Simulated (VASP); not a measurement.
# YB7 (Fm-3m) in VASP: further runs

The runs below take YB7 through single point, relaxation of cell and atoms, with PBE.

All numbers are computed with VASP 6.6.1; they aren't measurements. Logs are shortened: lines on timing, memory, paths and dates and some standing lists are left out, and cuts for length are marked.

## 1. The cell of the first run

The structure is cubic, space group Fm-3m (No. 225). The conventional cell has a = 6.700 Å, b = 6.700 Å, c = 6.700 Å, α = 90.00°, β = 90.00°, γ = 90.00°. Within 3.1 Å of Y (site symmetry m-3m) lie 12 B at 2.37 Å. Within 3.1 Å of B (site symmetry m-3m) lie 12 B at 2.37 Å. Within 3.1 Å of B (site symmetry mmm) lie 2 Y at 2.37 Å and 10 B at 2.37 Å.

The cell was generated, and may not be a known phase.

## 2. Single point, PBE

Contents of INCAR:

```
  PREC = Accurate
  ENCUT = 520
  EDIFF = 1E-6
  ISMEAR = 0
  SIGMA = 0.1
  LREAL = F
  LASPH = T
  NELM = 100
  ALGO = Normal
  ISIF = 2
  LWAVE = F
  LCHARG = F
  GGA = PE
  NBANDS = 26
```

Contents of KPOINTS:

```
Automatic mesh
0
Gamma
  10 10 10
```

Contents of POSCAR:

```
YB7
1.0
    0.0000000000      3.3498998446      3.3498998446
    3.3498998446      0.0000000000      3.3498998446
    3.3498998446      3.3498998446      0.0000000000
Y B
1 7
Direct
    0.0000000000      0.0000000000      0.0000000000
    0.5000000000      0.5000000000      0.5000000000
    0.0000000000      0.5000000000      0.0000000000
    0.5000000000      0.0000000000      0.0000000000
    0.0000000000      0.5000000000      0.5000000000
    0.5000000000      0.0000000000      0.5000000000
    0.0000000000      0.0000000000      0.5000000000
    0.5000000000      0.5000000000      0.0000000000
```

Potentials or basis: VASP PAW PBE potentials, release 64 (Y_sv, B).

Command:

```sh
cat potpaw_PBE.64/Y_sv/POTCAR potpaw_PBE.64/B/POTCAR > POTCAR
mpirun -np 1 vasp_std > vasp.out
```

OUTCAR:

```text
PREC = Accurate
   ENCUT = 520
   EDIFF = 1E-6
   ISMEAR = 0
   LREAL = F
   LASPH = T
   NELM = 100
   ISIF = 2
   GGA = PE

 ion  position               nearest neighbor table
   1  0.000  0.000  0.000-   3 2.37   4 2.37   7 2.37   5 2.37   6 2.37   7 2.37   3 2.37   5 2.37
                             8 2.37   4 2.37   6 2.37   8 2.37
   2  0.500  0.500  0.500-
   3  0.000  0.500  0.000-   1 2.37   1 2.37
   4  0.500  0.000  0.000-   1 2.37   1 2.37
   5  0.000  0.500  0.500-   1 2.37   1 2.37
   6  0.500  0.000  0.500-   1 2.37   1 2.37
   7  0.000  0.000  0.500-   1 2.37   1 2.37
   8  0.500  0.500  0.000-   1 2.37   1 2.37

  LATTYP: Found a face centered cubic cell.
 ALAT       =     6.6997996892

  Lattice vectors:

 A1 = (   0.0000000000,   3.3498998446,   3.3498998446)
 A2 = (   3.3498998446,   0.0000000000,   3.3498998446)
 A3 = (   3.3498998446,   3.3498998446,   0.0000000000)

Analysis of symmetry for initial positions (statically):
=====================================================================
 Subroutine PRICEL returns:
 Original cell was already a primitive cell.

 Routine SETGRP: Setting up the symmetry group for a
 face centered cubic supercell.

 Subroutine GETGRP returns: Found 48 space group operations
 (whereof 48 operations were pure point group operations)
 out of a pool of 48 trial point group operations.

The static configuration has the point symmetry O_h .

Analysis of symmetry for dynamics (positions and initial velocities):
=====================================================================
 Subroutine PRICEL returns:
 Original cell was already a primitive cell.

 Routine SETGRP: Setting up the symmetry group for a
 face centered cubic supercell.

 Subroutine GETGRP returns: Found 48 space group operations
 (whereof 48 operations were pure point group operations)
 out of a pool of 48 trial point group operations.

The dynamic configuration has the point symmetry O_h .

 Subroutine INISYM returns: Found 48 space group operations
 (whereof 48 operations are pure point group operations),
 and found     1 'primitive' translations

----------------------------------------------------------------------------------------

                                     Primitive cell

  volume of cell :      75.1840

  direct lattice vectors                    reciprocal lattice vectors
     0.000000000  3.349899845  3.349899845    -0.149258194  0.149258194  0.149258194
     3.349899845  0.000000000  3.349899845     0.149258194 -0.149258194  0.149258194
     3.349899845  3.349899845  0.000000000     0.149258194  0.149258194 -0.149258194

  length of vectors
     4.737473793  4.737473793  4.737473793     0.258522775  0.258522775  0.258522775

  position of ions in fractional coordinates (direct lattice)
     0.000000000  0.000000000  0.000000000
     0.500000000  0.500000000  0.500000000
     0.000000000  0.500000000  0.000000000
     0.500000000  0.000000000  0.000000000
     0.000000000  0.500000000  0.500000000
     0.500000000  0.000000000  0.500000000
     0.000000000  0.000000000  0.500000000
     0.500000000  0.500000000  0.000000000

  ion indices of the primitive-cell ions
   primitive index   ion index
                 1           1
                 2           2
                 3           3
                 4           4
                 5           5
                 6           6
                 7           7
                 8           8

----------------------------------------------------------------------------------------

 KPOINTS: Automatic mesh

Automatic generation of k-mesh.
 Grid dimensions read from file:
 generate k-points for:   10   10   10

 Generating k-lattice:

  Cartesian coordinates                     Fractional coordinates (reciprocal lattice)
    -0.014925819  0.014925819  0.014925819     0.100000000  0.000000000  0.000000000
     0.014925819 -0.014925819  0.014925819     0.000000000  0.100000000  0.000000000
     0.014925819  0.014925819 -0.014925819     0.000000000  0.000000000  0.100000000

  Length of vectors
     0.025852277  0.025852277  0.025852277

  Shift w.r.t. Gamma in fractional coordinates (k-lattice)
     0.000000000  0.000000000  0.000000000

 Subroutine IBZKPT returns following result:
 ===========================================

 Found     47 irreducible k-points:

 Following reciprocal coordinates:
            Coordinates               Weight
  0.000000  0.000000  0.000000      1.000000
  0.100000  0.000000  0.000000      8.000000
  0.200000  0.000000  0.000000      8.000000
  0.300000  0.000000  0.000000      8.000000
  0.400000  0.000000  0.000000      8.000000
  0.500000  0.000000  0.000000      4.000000
[... 16 lines left out ...]
  0.300000  0.300000  0.000000      6.000000
  0.400000  0.300000  0.000000     24.000000
 [... further k-points ...]
   k-points           NKPTS =     47   k-points in BZ     NKDIM =     47   number of bands    NBANDS=     26
   number of dos      NEDOS =    301   number of ions     NIONS =      8
   total plane-waves  NPLWV =  46656
   dimension x,y,z NGX =    36 NGY =   36 NGZ =   36
   dimension x,y,z NGXF=    72 NGYF=   72 NGZF=   72
   ions per type =               1   7
   NGX,Y,Z   is equivalent  to a cutoff of  12.63, 12.63, 12.63 a.u.
   NGXF,Y,Z  is equivalent  to a cutoff of  25.27, 25.27, 25.27 a.u.
 SYSTEM =  unknown system
   PREC   = accura    normal or accurate (medium, high low for compatibility)
   ISTART =      0    job   : 0-new  1-cont  2-samecut
   ICHARG =      2    charge: 1-file 2-atom 10-const
   ISPIN  =      1    spin polarized calculation?
   LNONCOLLINEAR =      F non collinear calculations
   LSORBIT =      F    spin-orbit coupling
   LASPH  =      T    aspherical Exc in radial PAW
   ENCUT  =  520.0 eV  38.22 Ry    6.18 a.u.   8.81  8.81  8.81*2*pi/ulx,y,z
   NELM   =    100;   NELMIN=  2; NELMDL= -5     # of ELM steps
   EDIFF  = 0.1E-05   stopping-criterion for ELM
   LREAL  =      F    real-space projection
   EDIFFG = 0.1E-04   stopping-criterion for IOM
   NSW    =      0    number of steps for IOM
   IBRION =     -1    ionic relax: 0-MD 1-quasi-New 2-CG
   NFREE  =      0    steps in history (QN), initial steepest desc. (CG)
   ISIF   =      2    stress and relaxation
   ISYM   =      2    0-nonsym 1-usesym 2-fastsym
   POTIM  = 0.5000    time-step for ionic-motion
   TEBEG  =    0.0;   TEEND  =   0.0 temperature during run
   PSTRESS=    0.0 pullay stress
   NELECT =      32.0000    total number of electrons
   NUPDOWN=      -1.0000    fix difference up-down
   EMIN   =  10.00;   EMAX   =-10.00  energy-range for DOS
   EFERMI =   0.00;   METHOD = LEGACY
   ISMEAR =     0;   SIGMA  =   0.10  broadening in eV -4-tet -1-fermi 0-gaus
   EFERMI_NEDOS =   21; number of points for ismear=-14 and -15
   IALGO  =     38    algorithm
   IMIX   =      4    mixing-type and parameters
     AMIX     =   0.40;   BMIX     =  1.00
     AMIX_MAG =   1.60;   BMIX_MAG =  1.00
  volume/ion in A,a.u.               =       9.40        63.42
  Fermi-wavevector in a.u.,A,eV,Ry     =   1.231449  2.327101 20.632772  1.516466
  Thomas-Fermi vector in A             =   2.366258
   LORBIT       =      0    0 simple, 1 ext, 2 COOP (PROOUT), +10 PAW based schemes
   GGA     = PE    functional components
   LHFCALC =     F    Hartree Fock is set to
   AEXX    =    0.0000 exact exchange contribution
   IVDW    =     0    specifies the selected vdW correction
   LEPSILON=     F    determine dielectric tensor
   LRPA    =     F    only Hartree local field effects (RPA)
 non-spin polarized calculation
 Gauss-broadening in eV      SIGMA  =   0.10
  energy-cutoff  :      520.00
  volume of cell :       75.18
 maximum number of plane-waves:      2085
   NGX = 17   NGY = 17   NGZ = 17

 number of electron      31.9999997 magnetization

 Free energy of the ion-electron system (eV)
  ---------------------------------------------------
  ext. energy  EPLUGINS =         0.00000000
  ---------------------------------------------------
  free energy    TOTEN  =       -38.93013723 eV

  energy without entropy =      -38.91109375  energy(sigma->0) =      -38.92061549

 E-fermi :   6.1336     XC(G=0): -11.7768

 val. band max:        6.1000507973   @ k =   0.5000   0.2000   0.1000
 cond. band min:       6.1420186508   @ k =   0.5000   0.3000   0.1000
 fundamental gap:      0.0419678535
 Fermi energy:         6.1336424320

 k-point     1 :       0.0000    0.0000    0.0000
  band No.  band energies     occupation
      1     -33.8237      2.00000
      2     -14.5491      2.00000
      3     -14.5491      2.00000
      4     -14.5491      2.00000
      5      -7.1968      2.00000
      6      -0.2006      2.00000
[... 18 lines left out ...]
     25      13.4054      0.00000
     26      13.4054      0.00000

 k-point     2 :       0.1000    0.0000    0.0000
  band No.  band energies     occupation
      1     -33.8236      2.00000
      2     -14.5621      2.00000
      3     -14.5494      2.00000
      4     -14.5494      2.00000
      5      -7.0833      2.00000
      6      -1.1418      2.00000
[... 18 lines left out ...]
     25      13.6456      0.00000
     26      13.7490      0.00000

 k-point     3 :       0.2000    0.0000    0.0000
  band No.  band energies     occupation
      1     -33.8233      2.00000
      2     -14.5956      2.00000
      3     -14.5503      2.00000
      4     -14.5503      2.00000
      5      -6.7544      2.00000
      6      -2.1698      2.00000
[... 572 lines left out ...]
 k-point    23 :       0.3000    0.3000    0.0000
  band No.  band energies     occupation
      1     -33.8226      2.00000
      2     -14.6286      2.00000
      3     -14.5680      2.00000
      4     -14.5680      2.00000
      5      -5.9639      2.00000
      6      -2.4519      2.00000
[... 18 lines left out ...]
     25      11.6785      0.00000
     26      12.7359      0.00000

 k-point    24 :       0.4000    0.3000    0.0000
  band No.  band energies     occupation
      1     -33.8224      2.00000
      2     -14.6437      2.00000
      3     -14.5753      2.00000
      4     -14.5707      2.00000
      5      -5.5247      2.00000
      6      -2.9704      2.00000
[... 18 lines left out ...]
     25      10.9677      0.00000
     26      12.2857      0.00000

 [... further k-points ...]
[... 5 lines left out ...]
  --------------------------------------------------------------------------------------
  -------------------------------------------------------------------------------------
  Total       -0.1769156     -0.1769156     -0.1769156     -0.0000000      0.0000000      0.0000000
  in kB       -3.7700858     -3.7700858     -3.7700858     -0.0000000      0.0000000      0.0000000
  external PRESSURE =      -3.7700858 kB  Pullay stress =       0.0000000 kB

 VOLUME and BASIS-vectors are now :
 -----------------------------------------------------------------------------
  energy-cutoff  :      520.00
  volume of cell :       75.18
      direct lattice vectors                 reciprocal lattice vectors
     0.000000000  3.349899845  3.349899845    -0.149258194  0.149258194  0.149258194
     3.349899845  0.000000000  3.349899845     0.149258194 -0.149258194  0.149258194
     3.349899845  3.349899845  0.000000000     0.149258194  0.149258194 -0.149258194

 POSITION                                       TOTAL-FORCE (eV/Angst)
 -----------------------------------------------------------------------------------
      0.00000      0.00000      0.00000        -0.000000     -0.000000     -0.000000
      3.34990      3.34990      3.34990        -0.000000     -0.000000      0.000000
      1.67495      0.00000      1.67495         0.000000     -0.000000      0.000000
      0.00000      1.67495      1.67495         0.000000     -0.000000      0.000000
      3.34990      1.67495      1.67495         0.000000      0.000000     -0.000000
      1.67495      3.34990      1.67495        -0.000000     -0.000000     -0.000000
      1.67495      1.67495      0.00000         0.000000     -0.000000     -0.000000
      1.67495      1.67495      3.34990        -0.000000      0.000000     -0.000000
 -----------------------------------------------------------------------------------
    total drift:                               -0.000000      0.000000      0.000000

  FREE ENERGIE OF THE ION-ELECTRON SYSTEM (eV)
  ---------------------------------------------------
  free  energy   TOTEN  =       -38.9301372257 eV

  energy  without entropy=      -38.9110937537  energy(sigma->0) =      -38.92061549
```

Run time: 2.1 min. Hardware: 1 thread of Intel Xeon 8481C, shared host; peak memory 0.26 GiB.

Results:

| Property | Result |
| --- | --- |
| Free energy | -38.9301 eV |
| Pressure | -0.4 GPa |
| Band gap on the k mesh | zero (bands 16 and 17 overlap by 2.35 eV) |

## 3. Relaxation of cell and atoms, PBE

This run uses another cell than the first one, of 9.42 Å³/atom.

Contents of INCAR:

```
SYSTEM = YB7
PREC = Accurate ; ENCUT = 600
EDIFF = 1E-6 ; ISMEAR = 0
SIGMA = 0.1 ; LREAL = .False.
LASPH = .True. ; NELM = 80
ALGO = Normal ; ISIF = 3
LWAVE = .False. ; LCHARG = .False.
GGA = PE ; IBRION = 2
NSW = 100 ; EDIFFG = -0.01
```

Contents of KPOINTS:

```
regular mesh
0
Gamma
  10 10 10
  0 0 0
```

Edit POSCAR of step 2 so:

```diff
@@ -2,5 +2,5 @@
 1.0
-    0.0000000000      3.3498998446      3.3498998446
-    3.3498998446      0.0000000000      3.3498998446
-    3.3498998446      3.3498998446      0.0000000000
+    0.0000000000      3.3529437886      3.3529437886
+    3.3529437886      0.0000000000      3.3529437886
+    3.3529437886      3.3529437886      0.0000000000
 Y B
```

Potentials or basis: VASP PAW PBE potentials, release 64 (Y_sv, B).

Command:

```sh
cat potpaw_PBE.64/Y_sv/POTCAR potpaw_PBE.64/B/POTCAR > POTCAR
mpirun -np 1 vasp_std > vasp.out
```

Run time: 4.5 min. Hardware: 1 thread of Intel Xeon 8481C, shared host; peak memory 0.31 GiB.

Results (log left out):

| Quantity | Value |
| --- | --- |
| Free energy | -38.9335 eV |
| Relaxed volume | 9.37 Å³/atom |
| Relaxed cell | a = 4.732 Å, b = 4.732 Å, c = 4.732 Å, α = 60.00°, β = 60.00°, γ = 60.00° |
| Space group after relaxing (to 0.1 Å) | Fm-3m (No. 225) |
| Energy gained by relaxing | 0.1 meV/atom |
| Ionic steps | 2 |
| Pressure after relaxing | 0.1 GPa |
| Band gap on the k mesh | zero (bands 16 and 17 overlap by 2.35 eV) |

The path:
```csv
step,energy change (eV),largest force (eV/Å),pressure (GPa),volume (Å³)
1,0.0000,0.0000,-0.71,75.39
2,-0.0010,0.0000,0.06,74.93
```

Final structure:
```
Y B
1.0
     0.00000    3.34615    3.34615
     3.34615    0.00000    3.34615
     3.34615    3.34615    0.00000
Y B
1 7
Direct
  0.00000 0.00000 0.00000
  0.50000 0.50000 0.50000
  0.00000 0.50000 0.00000
  0.50000 0.00000 0.00000
  0.00000 0.50000 0.50000
  0.50000 0.00000 0.50000
  0.00000 0.00000 0.50000
  0.50000 0.50000 0.00000
```

Levels at points of the mesh, in eV from the Fermi level:
```
           k point  band 14  band 15  band 16  band 17  band 18  band 19
(0.00, 0.00, 0.00)    -2.84    -2.84    -1.89    -1.89    -1.89     3.68
(0.50, 0.00, 0.00)    -2.93     0.09     0.09     0.26     0.84     2.14
(0.50, 0.50, 0.00)     0.17     0.25     0.25     0.28     0.28     0.34
```

The gap in the log of VASP goes by the Fermi energy; the results here count the filled bands.